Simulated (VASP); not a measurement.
# Ba7Zn4N8 (a cell with a defect) in VASP: single point with LDA

Aim: the single point of Ba7Zn4N8 (a cell with a defect) with LDA.

Everything below comes from runs of VASP 6.6.1. Logs are shortened: lines on timing, memory, paths and dates and some standing lists are left out, and cuts for length are marked.

## 1. The cell of the first run

The cell holds a defect, 19 atoms: a = 8.248 Å, b = 8.248 Å, c = 7.109 Å, α = 73.14°, β = 73.14°, γ = 90.00°.

## 2. Single point, LDA

Contents of INCAR:

```
SYSTEM = Ba7Zn4N8
ALGO = Normal
EDIFF = 1E-7
ENCUT = 520
ISIF = 2
ISMEAR = 0
LASPH = .TRUE.
LCHARG = .FALSE.
LREAL = Auto
LWAVE = .FALSE.
NBANDS = 94
NELM = 60
PREC = Accurate
SIGMA = 0.1
```

Contents of KPOINTS:

```
k-points
0
G
  2 2 2
  0 0 0
```

Contents of POSCAR:

```
Ba7Zn4N8
1.0
    0.0000000000      8.2478060000     -0.0000003200
    8.2478060000      0.0000000000     -0.0000003200
    2.0619512500      2.0619512500     -6.4833271600
Ba Zn N
7 4 8
Direct
    0.1633469250      0.1643087565      0.3347665237
    0.3259351533      0.3264835415      0.6946857192
    0.3565816840      0.8154103713      0.6536257573
    0.6748028466      0.1711073183      0.3011584455
    0.8124554169      0.3607207374      0.6518283777
    1.1717915487      0.6750218623      0.3011849257
    0.8227522010      0.8237231259      0.7033572980
    0.0023114913     -0.0001591051      0.0177333330
    0.0081186014      0.4973426448     -0.0164929455
    0.4975455568      0.0092729180     -0.0162114543
    0.4845235652      0.4855628719      0.0374177770
    0.0668260094      0.0585394421      0.7428255340
    0.3973644105      0.3979811806      0.3108998969
    0.0728106379      0.5739784636      0.7047179142
    0.4138477277      0.9529398208      0.2584596645
    0.5763773165      0.0740912540      0.7051106136
    0.9520444009      0.4153950180      0.2582386360
    0.5613131101      0.5629756128      0.7647592845
    0.9458556001      0.9475491414      0.2940493896
```

Potentials or basis: VASP PAW LDA potentials, release 64 (Ba_sv, Zn, N).

Run with:

```bash
$ cat potpaw_LDA.64/Ba_sv/POTCAR potpaw_LDA.64/Zn/POTCAR potpaw_LDA.64/N/POTCAR > POTCAR
$ mpirun -np 1 vasp_std > vasp.out
```

OUTCAR:

```text
SYSTEM = Ba7Zn4N8
   EDIFF = 1E-7
   ENCUT = 520
   ISIF = 2
   ISMEAR = 0
   LASPH = .TRUE.
   LREAL = Auto
   NELM = 60
   PREC = Accurate

 ion  position               nearest neighbor table
   1  0.163  0.164  0.335-  12 2.65  13 2.66  19 2.66  15 2.74  17 2.74  11 3.47   8 3.49   9 3.65
                            10 3.65   7 3.76   2 3.76   3 3.78   5 3.80   4 4.10   6 4.11   6 4.15
   2  0.326  0.326  0.695-  13 2.50  14 2.92  16 2.93  12 2.95  18 2.99   9 3.41  10 3.41   8 3.54
                            11 3.62   1 3.76   6 3.89   4 3.89   5 3.94   3 3.96   1 4.15   3 4.31
   3  0.357  0.815  0.654-  15 2.60  18 2.76  14 2.94  16 2.97  12 3.16   9 3.63  10 3.63  11 3.65
                             4 3.70   6 3.72   1 3.78   2 3.96   7 3.96   6 4.21   2 4.31   7 4.32
   4  0.675  0.171  0.301-  16 2.62  19 2.90  17 2.94  15 2.94  13 2.95  11 3.40   8 3.44  10 3.56
                             9 3.57   3 3.70   5 3.72   7 3.89   2 3.89   1 4.10   1 4.15   5 4.22
   5  0.812  0.361  0.652-  17 2.60  18 2.74  16 2.93  14 2.95   9 3.63  10 3.63  11 3.64   6 3.70
                             4 3.72   1 3.80   2 3.94   7 3.94   4 4.22   2 4.34   7 4.34
   6  0.172  0.675  0.301-  14 2.62  19 2.92  15 2.93  17 2.94  13 2.94  11 3.39   8 3.42   9 3.57
                            10 3.58   5 3.70   3 3.72   2 3.89   7 3.90   1 4.11   1 4.15   3 4.21
   7  0.823  0.824  0.703-  19 2.67  18 2.89  16 2.90  14 2.91  12 2.92  10 3.49   9 3.49   8 3.62
                            11 3.68   1 3.76   4 3.89   6 3.90   5 3.94   3 3.96   3 4.32   5 4.34
   8  0.002  1.000  0.018-  12 1.78  19 1.80   6 3.42   4 3.44   1 3.49   2 3.54   7 3.62
   9  0.008  0.497  0.984-  17 1.79  14 1.81   2 3.41   7 3.49   6 3.57   4 3.57   3 3.63   5 3.63
                             1 3.65
  10  0.498  0.009  0.984-  15 1.79  16 1.81   2 3.41   7 3.49   4 3.56   6 3.58   3 3.63   5 3.63
                             1 3.65
  11  0.485  0.486  0.037-  18 1.77  13 1.79   6 3.39   4 3.40   1 3.47   2 3.62   5 3.64   3 3.65
                             7 3.68
  12  0.067  0.059  0.743-   8 1.78   1 2.65   7 2.92   2 2.95   3 3.16
  13  0.397  0.398  0.311-  11 1.79   2 2.50   1 2.66   6 2.94   4 2.95
  14  0.073  0.574  0.705-   9 1.81   6 2.62   7 2.91   2 2.92   3 2.94   5 2.95
  15  0.414  0.953  0.258-  10 1.79   3 2.60   1 2.74   6 2.93   4 2.94
  16  0.576  0.074  0.705-  10 1.81   4 2.62   7 2.90   5 2.93   2 2.93   3 2.97
  17  0.952  0.415  0.258-   9 1.79   5 2.60   1 2.74   4 2.94   6 2.94
  18  0.561  0.563  0.765-  11 1.77   5 2.74   3 2.76   7 2.89   2 2.99
  19  0.946  0.948  0.294-   8 1.80   1 2.66   7 2.67   4 2.90   6 2.92

  LATTYP: Found a base centered monoclinic cell.
 ALAT       =    11.6641591050
 B/A-ratio  =     1.0000000000
 C/A-ratio  =     0.6094674378
 COS(beta)  =    -0.4101941871

  Lattice vectors:

 A1 = (   0.0000000000,  -8.2478060000,   0.0000003200)
 A2 = (  -8.2478060000,   0.0000000000,   0.0000003200)
 A3 = (   2.0619512500,   2.0619512500,  -6.4833271600)

Analysis of symmetry for initial positions (statically):
=====================================================================
 Subroutine PRICEL returns:
 Original cell was already a primitive cell.

[... 156 lines left out ...]
   IMIX   =      4    mixing-type and parameters
     AMIX     =   0.40;   BMIX     =  1.00
     AMIX_MAG =   1.60;   BMIX_MAG =  1.00
  volume/ion in A,a.u.               =      23.21       156.65
  Fermi-wavevector in a.u.,A,eV,Ry     =   1.162703  2.197191 18.393432  1.351879
  Thomas-Fermi vector in A             =   2.299261
   LORBIT       =      0    0 simple, 1 ext, 2 COOP (PROOUT), +10 PAW based schemes
   GGA     = CA    functional components
   LHFCALC =     F    Hartree Fock is set to
   AEXX    =    0.0000 exact exchange contribution
   IVDW    =     0    specifies the selected vdW correction
   LEPSILON=     F    determine dielectric tensor
   LRPA    =     F    only Hartree local field effects (RPA)
 non-spin polarized calculation
 Gauss-broadening in eV      SIGMA  =   0.10
  energy-cutoff  :      520.00
  volume of cell :      441.04
 maximum number of plane-waves:     11927
 NGX is ok and might be reduce to    64
   NGX = 31   NGY = 31   NGZ = 27

 number of electron     157.9999993 magnetization

 Free energy of the ion-electron system (eV)
  ---------------------------------------------------
  ext. energy  EPLUGINS =         0.00000000
  ---------------------------------------------------
  free energy    TOTEN  =      -101.73017436 eV

  energy without entropy =     -101.65062526  energy(sigma->0) =     -101.69039981

 E-fermi :   1.4023     XC(G=0):  -9.4354

 val. band max:        1.4004025587   @ k =   0.0000   0.0000   0.0000
 cond. band min:       1.4302462339   @ k =   0.0000   0.5000  -0.0000
 fundamental gap:      0.0298436752
 Fermi energy:         1.4023220768

 k-point     1 :       0.0000    0.0000    0.0000
  band No.  band energies     occupation
      1     -25.3616      2.00000
      2     -25.2962      2.00000
      3     -25.2128      2.00000
      4     -25.1726      2.00000
      5     -25.0912      2.00000
      6     -25.0344      2.00000
[... 741 lines left out ...]
     90       4.9882      0.00000
     91       5.1179      0.00000
 [bands above 91 left out]

------------------------ aborting loop because EDIFF is reached ----------------------------------------

  FORCE on cell =-STRESS in cart. coord.  units (eV):
  Direction    XX          YY          ZZ          XY          YZ          ZX
  --------------------------------------------------------------------------------------
  -------------------------------------------------------------------------------------
  Total       -6.3524180     -6.3586311     -2.9560826     -0.7504619     -0.0114885      0.0270171
  in kB      -23.0767609    -23.0993315    -10.7387156     -2.7262423     -0.0417349      0.0981464
  external PRESSURE =     -18.9716027 kB  Pullay stress =       0.0000000 kB

 VOLUME and BASIS-vectors are now :
 -----------------------------------------------------------------------------
  energy-cutoff  :      520.00
  volume of cell :      441.04
      direct lattice vectors                 reciprocal lattice vectors
     0.000000000  8.247806000 -0.000000320     0.000000001  0.121244366  0.038560444
     8.247806000  0.000000000 -0.000000320     0.121244366  0.000000001  0.038560444
     2.061951250  2.061951250 -6.483327160    -0.000000006 -0.000000006 -0.154241796

 POSITION                                       TOTAL-FORCE (eV/Angst)
 -----------------------------------------------------------------------------------
      2.04546      2.03753     -2.17040         0.004422     -0.004834      0.095128
      4.12518      4.12066     -4.50387         0.023331      0.025728     -0.236520
      8.07309      4.28876     -4.23767         0.019304     -0.008143     -0.143664
      2.03223      6.18662     -1.95251         0.003145     -0.010616      0.167405
      4.31919      8.04501     -4.22602        -0.022771      0.028959     -0.142256
      6.18848      2.03793     -1.95268        -0.005716     -0.007932      0.164517
[... 11 lines left out ...]
      6.22021      6.20650     -4.95818        -0.003866     -0.002839      0.123732
      8.42152      8.40755     -1.90642        -0.069360     -0.056827     -0.053840
 -----------------------------------------------------------------------------------
    total drift:                                0.000517      0.002632     -0.003139

  FREE ENERGIE OF THE ION-ELECTRON SYSTEM (eV)
  ---------------------------------------------------
  free  energy   TOTEN  =      -101.7301743640 eV

  energy  without entropy=     -101.6506252635  energy(sigma->0) =     -101.69039981
```

OSZICAR:

```text
N       E                     dE             d eps       ncg     rms          rms(c)
DAV:   1     0.164395088090E+04    0.16440E+04   -0.69187E+04  1504   0.170E+03
DAV:   2     0.161044734961E+03   -0.14829E+04   -0.14228E+04  1648   0.425E+02
[... 15 lines left out ...]
DAV:  18    -0.101730166874E+03   -0.85301E-05   -0.89841E-05  1848   0.463E-02    0.171E-02
DAV:  19    -0.101730171786E+03   -0.49120E-05   -0.22195E-05  2000   0.230E-02    0.106E-02
DAV:  20    -0.101730174773E+03   -0.29861E-05   -0.82363E-06  1864   0.119E-02    0.827E-03
DAV:  21    -0.101730174392E+03    0.38088E-06   -0.41657E-06  1944   0.796E-03    0.283E-03
DAV:  22    -0.101730174352E+03    0.40105E-07   -0.11777E-06  1736   0.377E-03    0.158E-03
DAV:  23    -0.101730174364E+03   -0.12473E-07   -0.44696E-07  1224   0.199E-03
   1 F= -.10173017E+03 E0= -.10169040E+03  d E =-.795491E-01
```

Run time: 26 min. Hardware: 1 thread of AMD EPYC 7R43 (Zen 3), shared host; peak memory 0.46 GiB.

What came out:

```
Free energy            : -101.7302 eV
Pressure               : -1.9 GPa
Largest force          : 0.239 eV/Å
Band gap on the k mesh : zero (bands 79 and 80 overlap by 0.13 eV)
```

Forces on the atoms (eV/Å):
```
Ba   0.004 -0.005  0.095
Ba   0.023  0.026 -0.237
Ba   0.019 -0.008 -0.144
Ba   0.003 -0.011  0.167
Ba  -0.023  0.029 -0.142
Ba  -0.006 -0.008  0.165
Ba  -0.015 -0.009 -0.141
Zn  -0.013 -0.022  0.008
Zn   0.015 -0.015  0.009
Zn  -0.015  0.018  0.004
Zn   0.010  0.019 -0.003
N    0.005  0.006  0.062
N    0.048  0.049  0.031
N    0.006 -0.007  0.018
N   -0.020  0.025  0.005
N    0.007 -0.010  0.024
N    0.024 -0.018  0.008
N   -0.004 -0.003  0.124
N   -0.069 -0.057 -0.054
```

Stress tensor (GPa, compression positive):
```
-2.31 -0.27  0.01
-0.27 -2.31  0.00
 0.01  0.00 -1.07
```

Levels at points of the mesh, in eV from the Fermi level:
| k point | band 77 | band 78 | band 79 | band 80 | band 81 | band 82 |
| --- | --- | --- | --- | --- | --- | --- |
| (0.00, 0.00, 0.00) | -0.15 | 0.00 | 0.10 | 0.22 | 1.39 | 1.47 |
| (0.50, 0.00, 0.00) | -0.50 | -0.42 | -0.39 | 0.03 | 1.60 | 1.78 |
| (0.00, 0.50, 0.00) | -0.51 | -0.42 | -0.39 | 0.03 | 1.61 | 1.77 |
| (0.50, 0.50, 0.00) | -0.38 | -0.07 | 0.03 | 0.06 | 1.58 | 1.95 |
| (0.00, 0.00, 0.50) | -0.21 | -0.02 | -0.01 | 0.04 | 1.36 | 1.64 |
| (0.50, 0.00, 0.50) | -0.51 | -0.44 | -0.41 | -0.03 | 1.64 | 1.72 |
| (0.00, 0.50, 0.50) | -0.50 | -0.45 | -0.41 | -0.03 | 1.65 | 1.71 |
| (0.50, 0.50, 0.50) | -0.35 | -0.20 | -0.13 | -0.03 | 1.59 | 2.10 |

Caveat: the k points lie up to 0.48 Å⁻¹ apart; spin-orbit coupling is left out, which moves the levels of the heavy elements.
